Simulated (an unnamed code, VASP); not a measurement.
## One calculation of ZnCu, two programs

File INCAR:

```
PREC = Accurate
ENCUT = 520
EDIFF = 1E-6
ISMEAR = 0
SIGMA = 0.15
LREAL = F
LASPH = T
NELM = 80
ALGO = Fast
ISIF = 2
LWAVE = F
LCHARG = F
GGA = PS
NBANDS = 18
```

KPOINTS

```
regular mesh
0
Gamma
  16 16 16
```

POSCAR

```
ZnCu
1.0
    2.6896518550      0.0000000000      0.0000000000
    0.0000000000      3.1258116152      0.0000000000
    0.0000000000      0.0000000000      2.9077317351
Zn Cu
1 1
Direct
    0.5000000000      0.5000000000      0.5000000000
    0.0000000000      0.0000000000      0.0000000000
```

Input for the unnamed code:

```yaml
crystal:
  lattice:
    - [2.689651855, 0.0, 0.0]
    - [0.0, 3.1258116152, 0.0]
    - [0.0, 0.0, 2.9077317351]
  atoms:
    - { symbol: Zn, position: [0.5, 0.5, 0.5] }
    - { symbol: Cu, position: [0.0, 0.0, 0.0] }
basis:
  ecutwfc: 520.0
kpoints:
  mp_grid: { grid: [16, 16, 16] }
hamiltonian:
  xc: pbesol
  pseudopotentials: { kind: paw }
scf:
  occupations: { method: gaussian, width: 0.15 }
output:
  forces: true
  stress: true
  eigenvalues: true
```

Change from the starting cell: normal strain along x -0.0750, normal strain along y +0.0750.

Alike in both runs: task single point; functional PBEsol; k mesh 16 × 16 × 16; occupations gaussian, width 0.15 eV; no spin polarisation.

|  | VASP | unnamed code |
| --- | --- | --- |
| version | VASP 6.6.1 | unnamed code |
| potentials or method | VASP PAW PBE potentials, release 64 (Zn, Cu) | scalar-relativistic, plane waves, PAW |
| plane-wave cutoff (eV) | 520 | 520 |
| valence electrons in the cell | 23 | 31 |

|  | VASP | unnamed code | unnamed code less VASP |
| --- | --- | --- | --- |
| gap on the k mesh at the Fermi level (eV) | none | none | - |
| pressure (GPa) | 1.6 | 1.2 | -0.39 |
| traceless stress, the component that is largest in VASP (GPa) | 2.45 | 2.41 | -0.036 |

VASP's potentials were made for PBE, not for PBEsol. A gap of «none» marks a metal or a gap that the smearing closes. VASP's potentials hold 23 valence electrons a cell and the unnamed code's 31, so a difference there can come from the potentials and not from the codes.

Time and hardware:

|  | unnamed code | VASP |
| --- | --- | --- |
| wall time | 42 s | not given |
| run on | 1 thread | 1 core |
| processor | Arm Neoverse N1 | AMD EPYC 9R45 (Zen 5) |
| launch command | `dft run input.yaml --threads 1 --pin off --max-ram 2048MiB --backend cpu --events-out ev --progress --plain --runs-dir out` | `mpirun -np 1 vasp_std > vasp.out` |

Each time is that of a single run on a host shared with other jobs, which can slow it. A run may also have computed things that aren't shown. The unnamed code was a development build.
